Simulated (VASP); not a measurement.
# CdTeH2 in VASP: notebook

Runs on CdTeH2. Level: PBE+D3(BJ). Tasks: single point.

All numbers are computed with VASP 6.6.1; they aren't measurements. Logs are shortened: lines on timing, memory, paths and dates and some standing lists are left out, and cuts for length are marked.

### 1 The cell of the first run

The cell holds a slab with vacuum, 4 atoms: a = 4.680 Å, b = 4.680 Å, c = 18.530 Å, α = 90.00°, β = 90.00°, γ = 120.00°.

### 2 Single point, PBE+D3(BJ)

Contents of INCAR:

```
SYSTEM = CdTeH2
PREC = Accurate ; ENCUT = 400
EDIFF = 1E-6 ; ISMEAR = 0
SIGMA = 0.05 ; LREAL = .FALSE.
LASPH = .TRUE. ; NELM = 120
ALGO = Normal ; ISIF = 2
LWAVE = .FALSE. ; LCHARG = .TRUE.
LDIPOL = .TRUE. ; IDIPOL = 3
DIPOL = 0.5 0.5 0.258 ; GGA = PE
IVDW = 12 ; LELF = .TRUE.
LVHAR = .TRUE. ; LVACPOTAV = .TRUE.
NBANDS = 18 ; GGA_COMPAT = .FALSE.
NELMDL = -8
```

Contents of KPOINTS:

```
regular mesh
0
G
  6 6 1
  0 0 0
```

Contents of POSCAR:

```
CdTeH2
1.0
    4.6795477151      0.0000000000      0.0000000000
   -2.3397738575      4.0526071995      0.0000000000
    0.0000000000      0.0000000000     18.5299487853
Cd Te H
1 1 2
Direct
    0.3333333333      0.6666666667      0.2444663414
    0.6666666667      0.3333333333      0.2158667596
   -0.0922245808      0.0922245808      0.2860206926
    0.0922245808     -0.0922245808      0.2860206926
```

Potentials or basis: VASP PAW PBE potentials, release 64 (Cd, Te, H).

Started as:

```
$ cat potpaw_PBE.64/Cd/POTCAR potpaw_PBE.64/Te/POTCAR potpaw_PBE.64/H/POTCAR > POTCAR
$ mpirun -np 1 vasp_std > vasp.out
```

OUTCAR:

```text
SYSTEM = CdTeH2
   PREC = Accurate
   ENCUT = 400
   EDIFF = 1E-6
   ISMEAR = 0
   LREAL = .FALSE.
   LASPH = .TRUE.
   NELM = 120
   ISIF = 2
   GGA = PE
   IVDW = 12
   NELMDL = -8
 IVDW          = 12

 ion  position               nearest neighbor table
   1  0.333  0.667  0.244-   4 2.10   2 2.75   2 2.75   2 2.75
   2  0.667  0.333  0.216-   1 2.75   1 2.75   1 2.75
   3  0.908  0.092  0.286-
   4  0.092  0.908  0.286-   1 2.10

  LATTYP: Found a hexagonal cell.
 ALAT       =     4.6795477151
 C/A-ratio  =     3.9597734468

  Lattice vectors:

 A1 = (   4.6795477151,   0.0000000000,   0.0000000000)
 A2 = (  -2.3397738575,   4.0526071995,   0.0000000000)
 A3 = (   0.0000000000,   0.0000000000,  18.5299487853)

Analysis of symmetry for initial positions (statically):
=====================================================================
 Subroutine PRICEL returns:
 Original cell was already a primitive cell.

 Routine SETGRP: Setting up the symmetry group for a
 hexagonal supercell.

 Subroutine GETGRP returns: Found  2 space group operations
 (whereof  2 operations were pure point group operations)
 out of a pool of 24 trial point group operations.

The static configuration has the point symmetry C_1h.

Analysis of symmetry for dynamics (positions and initial velocities):
=====================================================================
 Subroutine PRICEL returns:
 Original cell was already a primitive cell.

 Routine SETGRP: Setting up the symmetry group for a
 hexagonal supercell.

 Subroutine GETGRP returns: Found  2 space group operations
 (whereof  2 operations were pure point group operations)
 out of a pool of 24 trial point group operations.

The dynamic configuration has the point symmetry C_1h.

 Subroutine INISYM returns: Found  2 space group operations
 (whereof  2 operations are pure point group operations),
 and found     1 'primitive' translations

----------------------------------------------------------------------------------------

                                     Primitive cell

  volume of cell :     351.4088

  direct lattice vectors                    reciprocal lattice vectors
     4.679547715  0.000000000  0.000000000     0.213695866  0.123377366  0.000000000
    -2.339773857  4.052607199  0.000000000     0.000000000  0.246754731  0.000000000
     0.000000000  0.000000000 18.529948785     0.000000000  0.000000000  0.053966690

  length of vectors
     4.679547715  4.679547715 18.529948785     0.246754731  0.246754731  0.053966690

  position of ions in fractional coordinates (direct lattice)
     0.333333333  0.666666667  0.244466341
     0.666666667  0.333333333  0.215866760
     0.907775419  0.092224581  0.286020693
     0.092224581  0.907775419  0.286020693

  ion indices of the primitive-cell ions
   primitive index   ion index
                 1           1
                 2           2
                 3           3
                 4           4

----------------------------------------------------------------------------------------

 KPOINTS: regular mesh

Automatic generation of k-mesh.
 Grid dimensions read from file:
 generate k-points for:    6    6    1

 Generating k-lattice:

  Cartesian coordinates                     Fractional coordinates (reciprocal lattice)
     0.035615978  0.020562894  0.000000000     0.166666667 -0.000000000  0.000000000
     0.000000000  0.041125789  0.000000000     0.000000000  0.166666667  0.000000000
     0.000000000  0.000000000  0.053966690     0.000000000  0.000000000  1.000000000

  Length of vectors
     0.041125789  0.041125789  0.053966690

  Shift w.r.t. Gamma in fractional coordinates (k-lattice)
     0.000000000  0.000000000  0.000000000

 Subroutine IBZKPT returns following result:
 ===========================================

 Found     13 irreducible k-points:

 Following reciprocal coordinates:
            Coordinates               Weight
  0.000000  0.000000  0.000000      1.000000
  0.166667 -0.000000  0.000000      4.000000
 -0.166667  0.166667  0.000000      2.000000
  0.333333 -0.000000  0.000000      4.000000
 -0.333333  0.333333  0.000000      2.000000
  0.500000  0.000000  0.000000      2.000000
  0.500000  0.500000  0.000000      1.000000
  0.166667  0.166667  0.000000      2.000000
 -0.166667  0.333333  0.000000      4.000000
  0.333333  0.166667  0.000000      4.000000
 -0.166667  0.500000  0.000000      4.000000
  0.500000  0.333333  0.000000      4.000000
  0.333333  0.333333  0.000000      2.000000
   k-points           NKPTS =     13   k-points in BZ     NKDIM =     13   number of bands    NBANDS=     18
   number of dos      NEDOS =    301   number of ions     NIONS =      4
   total plane-waves  NPLWV = 129024
   dimension x,y,z NGX =    32 NGY =   32 NGZ =  126
   dimension x,y,z NGXF=    64 NGYF=   64 NGZF=  252
   ions per type =               1   1   2
   NGX,Y,Z   is equivalent  to a cutoff of  11.37, 11.37, 11.30 a.u.
   NGXF,Y,Z  is equivalent  to a cutoff of  22.74, 22.74, 22.61 a.u.
 SYSTEM =  CdTeH2
   PREC   = accura    normal or accurate (medium, high low for compatibility)
   ISTART =      0    job   : 0-new  1-cont  2-samecut
   ICHARG =      2    charge: 1-file 2-atom 10-const
   ISPIN  =      1    spin polarized calculation?
   LNONCOLLINEAR =      F non collinear calculations
   LSORBIT =      F    spin-orbit coupling
   LASPH  =      T    aspherical Exc in radial PAW
   ENCUT  =  400.0 eV  29.40 Ry    5.42 a.u.   7.63  7.63 30.22*2*pi/ulx,y,z
   NELM   =    120;   NELMIN=  2; NELMDL= -8     # of ELM steps
   EDIFF  = 0.1E-05   stopping-criterion for ELM
   LREAL  =      F    real-space projection
   EDIFFG = 0.1E-04   stopping-criterion for IOM
   NSW    =      0    number of steps for IOM
   IBRION =     -1    ionic relax: 0-MD 1-quasi-New 2-CG
   NFREE  =      0    steps in history (QN), initial steepest desc. (CG)
   ISIF   =      2    stress and relaxation
   ISYM   =      2    0-nonsym 1-usesym 2-fastsym
   POTIM  = 0.5000    time-step for ionic-motion
   TEBEG  =    0.0;   TEEND  =   0.0 temperature during run
   PSTRESS=    0.0 pullay stress
   NELECT =      20.0000    total number of electrons
   NUPDOWN=      -1.0000    fix difference up-down
   EMIN   =  10.00;   EMAX   =-10.00  energy-range for DOS
   EFERMI =   0.00;   METHOD = LEGACY
   ISMEAR =     0;   SIGMA  =   0.05  broadening in eV -4-tet -1-fermi 0-gaus
   EFERMI_NEDOS =   21; number of points for ismear=-14 and -15
   IALGO  =     38    algorithm
   IMIX   =      4    mixing-type and parameters
     AMIX     =   0.40;   BMIX     =  1.00
     AMIX_MAG =   1.60;   BMIX_MAG =  1.00
  volume/ion in A,a.u.               =      87.85       592.86
  Fermi-wavevector in a.u.,A,eV,Ry     =   0.629720  1.189998  5.395348  0.396547
  Thomas-Fermi vector in A             =   1.692106
   LORBIT       =      0    0 simple, 1 ext, 2 COOP (PROOUT), +10 PAW based schemes
   GGA     = PE    functional components
   LHFCALC =     F    Hartree Fock is set to
   AEXX    =    0.0000 exact exchange contribution
   IVDW    =    12    specifies the selected vdW correction
   LEPSILON=     F    determine dielectric tensor
   LRPA    =     F    only Hartree local field effects (RPA)
 non-spin polarized calculation
 Gauss-broadening in eV      SIGMA  =   0.05
  energy-cutoff  :      400.00
  volume of cell :      351.41
 maximum number of plane-waves:      6399
 NGX is ok and might be reduce to    32
   NGX = 15   NGY = 15   NGZ = 61

 dipolmoment           0.000000      0.000000      0.000852 electrons x Angstroem

 number of electron      20.0000010 magnetization

 dipolmoment           0.000000      0.000000     -0.019630 electrons x Angstroem

 Free energy of the ion-electron system (eV)
  ---------------------------------------------------
  ext. energy  EPLUGINS =         0.00000000
  ---------------------------------------------------
  free energy    TOTEN  =        -8.33244560 eV

  energy without entropy =       -8.33244560  energy(sigma->0) =       -8.33244560

 E-fermi :  -2.9860     XC(G=0):  -2.4661

 val. band max:       -3.2358986498   @ k =   0.1667   0.1667   0.0000
 cond. band min:      -2.5197409397   @ k =   0.0000   0.0000   0.0000
 fundamental gap:      0.7161577101
 Fermi energy:        -2.9860016486

 k-point     1 :       0.0000    0.0000    0.0000
  band No.  band energies     occupation
      1     -14.7939      2.00000
      2     -12.2280      2.00000
      3     -12.1131      2.00000
      4     -11.8309      2.00000
      5     -11.8285      2.00000
      6     -11.6528      2.00000
[... 10 lines left out ...]
     17       2.3230      0.00000
     18       3.3023      0.00000

 k-point     2 :       0.1667   -0.0000    0.0000
  band No.  band energies     occupation
      1     -14.6854      2.00000
      2     -12.2007      2.00000
      3     -12.1018      2.00000
      4     -11.8455      2.00000
      5     -11.8304      2.00000
      6     -11.6308      2.00000
[... 10 lines left out ...]
     17       2.4894      0.00000
     18       3.3474      0.00000

 k-point     3 :      -0.1667    0.1667    0.0000
  band No.  band energies     occupation
      1     -14.6881      2.00000
      2     -12.2301      2.00000
      3     -12.0804      2.00000
      4     -11.8433      2.00000
      5     -11.8298      2.00000
      6     -11.6409      2.00000
[... 10 lines left out ...]
     17       2.1797      0.00000
     18       3.1816      0.00000

 k-point     4 :       0.3333   -0.0000    0.0000
  band No.  band energies     occupation
      1     -14.4615      2.00000
      2     -12.1150      2.00000
      3     -12.0258      2.00000
      4     -11.8705      2.00000
      5     -11.8277      2.00000
      6     -11.6010      2.00000
[... 10 lines left out ...]
     17       3.2717      0.00000
     18       3.9153      0.00000

 k-point     5 :      -0.3333    0.3333    0.0000
  band No.  band energies     occupation
      1     -14.4776      2.00000
      2     -12.1256      2.00000
      3     -12.0136      2.00000
      4     -11.8622      2.00000
      5     -11.8308      2.00000
      6     -11.6358      2.00000
[... 10 lines left out ...]
     17       2.8576      0.00000
     18       3.6258      0.00000

 k-point     6 :       0.5000    0.0000    0.0000
  band No.  band energies     occupation
      1     -14.3486      2.00000
      2     -12.0555      2.00000
      3     -11.9399      2.00000
      4     -11.8740      2.00000
      5     -11.8229      2.00000
      6     -11.5926      2.00000
[... 10 lines left out ...]
     17       3.8078      0.00000
     18       3.9820      0.00000

 k-point     7 :       0.5000    0.5000    0.0000
  band No.  band energies     occupation
      1     -14.3773      2.00000
      2     -11.9804      2.00000
      3     -11.9802      2.00000
      4     -11.8548      2.00000
      5     -11.8298      2.00000
      6     -11.6604      2.00000
[... 10 lines left out ...]
     17       3.4744      0.00000
     18       3.8238      0.00000

 k-point     8 :       0.1667    0.1667    0.0000
  band No.  band energies     occupation
      1     -14.5190      2.00000
      2     -12.1422      2.00000
      3     -12.0477      2.00000
      4     -11.8647      2.00000
      5     -11.8300      2.00000
      6     -11.5907      2.00000
[... 10 lines left out ...]
     17       2.5461      0.00000
     18       3.9221      0.00000

 k-point     9 :      -0.1667    0.3333    0.0000
  band No.  band energies     occupation
      1     -14.5245      2.00000
      2     -12.1797      2.00000
      3     -12.0286      2.00000
      4     -11.8591      2.00000
      5     -11.8324      2.00000
      6     -11.6146      2.00000
[... 10 lines left out ...]
     17       2.8191      0.00000
     18       3.6022      0.00000

 k-point    10 :       0.3333    0.1667    0.0000
  band No.  band energies     occupation
      1     -14.3551      2.00000
      2     -12.0880      2.00000
      3     -11.9444      2.00000
      4     -11.8756      2.00000
      5     -11.8285      2.00000
      6     -11.5135      2.00000
[... 10 lines left out ...]
     17       3.5138      0.00000
     18       3.9097      0.00000

 k-point    11 :      -0.1667    0.5000    0.0000
  band No.  band energies     occupation
      1     -14.3579      2.00000
      2     -12.0868      2.00000
      3     -11.9542      2.00000
      4     -11.8734      2.00000
      5     -11.8313      2.00000
      6     -11.5333      2.00000
[... 10 lines left out ...]
     17       3.5484      0.00000
     18       3.8273      0.00000

 k-point    12 :       0.5000    0.3333    0.0000
  band No.  band energies     occupation
      1     -14.3723      2.00000
      2     -12.0604      2.00000
      3     -11.9706      2.00000
      4     -11.8627      2.00000
      5     -11.8349      2.00000
      6     -11.5610      2.00000
[... 10 lines left out ...]
     17       3.5364      0.00000
     18       3.9860      0.00000

 k-point    13 :       0.3333    0.3333    0.0000
  band No.  band energies     occupation
      1     -14.3135      2.00000
      2     -12.0623      2.00000
      3     -11.9444      2.00000
      4     -11.8709      2.00000
      5     -11.8424      2.00000
      6     -11.4112      2.00000
[... 10 lines left out ...]
     17       3.7306      0.00000
     18       4.2134      0.00000

------------------------ aborting loop because EDIFF is reached ----------------------------------------

 Edisp (eV)   -0.48581

 E8    (eV) :    -0.2067

  FORCE on cell =-STRESS in cart. coord.  units (eV):
  Direction    XX          YY          ZZ          XY          YZ          ZX
  --------------------------------------------------------------------------------------
  -------------------------------------------------------------------------------------
  Total      -1.70328     1.58776     0.26662     2.85013     0.29007    -0.50241
  in kB      -7.76578     7.23906     1.21561    12.99457     1.32250    -2.29063
  external pressure =        0.23 kB  Pullay stress =        0.00 kB

 VOLUME and BASIS-vectors are now :
 -----------------------------------------------------------------------------
  energy-cutoff  :      400.00
  volume of cell :      351.41
      direct lattice vectors                 reciprocal lattice vectors
     4.679547715  0.000000000  0.000000000     0.213695866  0.123377366  0.000000000
    -2.339773857  4.052607199  0.000000000     0.000000000  0.246754731  0.000000000
     0.000000000  0.000000000 18.529948785     0.000000000  0.000000000  0.053966690

 POSITION                                       TOTAL-FORCE (eV/Angst)
 -----------------------------------------------------------------------------------
     -0.00000      2.70174      4.52995         0.088717     -0.051221     -0.115688
      2.33977      1.35087      4.00000         0.335080     -0.193458     -0.308820
      4.03219      0.37375      5.29995         1.835266     -1.059591      0.088360
     -1.69242      3.67886      5.29995        -2.259062      1.304270      0.336148
 -----------------------------------------------------------------------------------
    total drift:                                0.000006     -0.000004     -0.000768

  FREE ENERGIE OF THE ION-ELECTRON SYSTEM (eV)
  ---------------------------------------------------
  free  energy   TOTEN  =        -8.8182564367 eV

  energy  without entropy=       -8.8182564367  energy(sigma->0) =       -8.81825644

 vacuum level on the upper side and lower side of the slab         1.466         1.653
```

Run time: 2 min. Hardware: 1 thread of Intel Xeon Platinum 8488C (Sapphire Rapids), shared host; peak memory 0.38 GiB.

What came out:

| Quantity | Value |
| --- | --- |
| Free energy | -8.8183 eV |
| Largest force | 2.630 eV/Å |
| Band gap on the k mesh | 0.72 eV (least direct gap 1.31 eV) |
| Dispersion energy per atom | -0.121 eV |

Forces in eV/Å, atoms in the order of the input:
```
Cd   0.089 -0.051 -0.116
Te   0.335 -0.193 -0.309
H    1.835 -1.060  0.088
H   -2.259  1.304  0.336
```

Levels at points of the mesh, in eV from the valence-band top:
| k point | band 6 | band 7 | band 8 | band 9 | band 10 | band 11 | band 12 | band 13 | band 14 | band 15 |
| --- | --- | --- | --- | --- | --- | --- | --- | --- | --- | --- |
| (0.00, 0.00, 0.00) | -8.42 | -4.56 | -1.15 | -1.00 | -0.61 | 0.72 | 1.68 | 3.56 | 4.09 | 4.44 |
| (0.50, 0.00, 0.00) | -8.36 | -5.70 | -3.08 | -2.24 | -0.93 | 1.30 | 3.46 | 4.41 | 5.78 | 6.05 |
| (0.50, 0.50, 0.00) | -8.42 | -5.52 | -2.98 | -2.14 | -1.53 | 1.11 | 4.06 | 5.14 | 5.99 | 6.27 |

Caveat: spin-orbit coupling is left out, which moves the levels of the heavy elements.

### 3 Single point, PBE+D3(BJ)

Contents of INCAR:

```
SYSTEM = CdTeH2
PREC = Accurate
ENCUT = 400
EDIFF = 1E-6
ISMEAR = 0
SIGMA = 0.05
LREAL = .FALSE.
LASPH = .TRUE.
NELM = 120
ALGO = Normal
ISIF = 2
LWAVE = .FALSE.
LCHARG = .FALSE.
LDIPOL = .TRUE.
IDIPOL = 3
DIPOL = 0.5 0.5 0.275
GGA = PE
IVDW = 12
NBANDS = 18
GGA_COMPAT = .FALSE.
NELMDL = -8
```

KPOINTS is that of step 2.

POSCAR: that of step 2 with these lines changed.

```diff
@@ -10,3 +10,3 @@
     0.6666666667      0.3333333333      0.2158667596
-   -0.0922245808      0.0922245808      0.2860206926
-    0.0922245808     -0.0922245808      0.2860206926
+   -0.0922245808      0.0922245808      0.3205593741
+    0.0922245808     -0.0922245808      0.3205593741
```

Potentials or basis: VASP PAW PBE potentials, release 64 (Cd, Te, H).

Started as:

```
$ cat potpaw_PBE.64/Cd/POTCAR potpaw_PBE.64/Te/POTCAR potpaw_PBE.64/H/POTCAR > POTCAR
$ mpirun -np 1 vasp_std > vasp.out
```

Wall time 87 s (1 thread of Intel Xeon Platinum 8488C (Sapphire Rapids), shared host); peak memory 0.38 GiB.

It converged, with:

| Item | Value |
| --- | --- |
| Free energy | -8.8955 eV |
| Largest force | 2.984 eV/Å |
| Band gap on the k mesh | 1.49 eV (least direct gap 1.54 eV) |
| Dispersion energy per atom | -0.122 eV |

Forces on the atoms (eV/Å):
```
Cd  -0.070  0.040  0.222
Te   0.234 -0.135 -0.113
H    2.420 -1.397 -0.124
H   -2.584  1.492  0.015
```

Levels at points of the mesh, in eV from the valence-band top:
| k point | band 8 | band 9 | band 10 | band 11 | band 12 | band 13 |
| --- | --- | --- | --- | --- | --- | --- |
| (0.00, 0.00, 0.00) | -0.29 | -0.24 | 0.00 | 1.54 | 2.11 | 4.97 |
| (0.50, 0.00, 0.00) | -2.15 | -1.60 | -0.53 | 1.87 | 3.29 | 4.66 |
| (0.50, 0.50, 0.00) | -2.31 | -1.34 | -0.98 | 1.49 | 3.67 | 5.26 |

Caveat: spin-orbit coupling is left out, which moves the levels of the heavy elements.
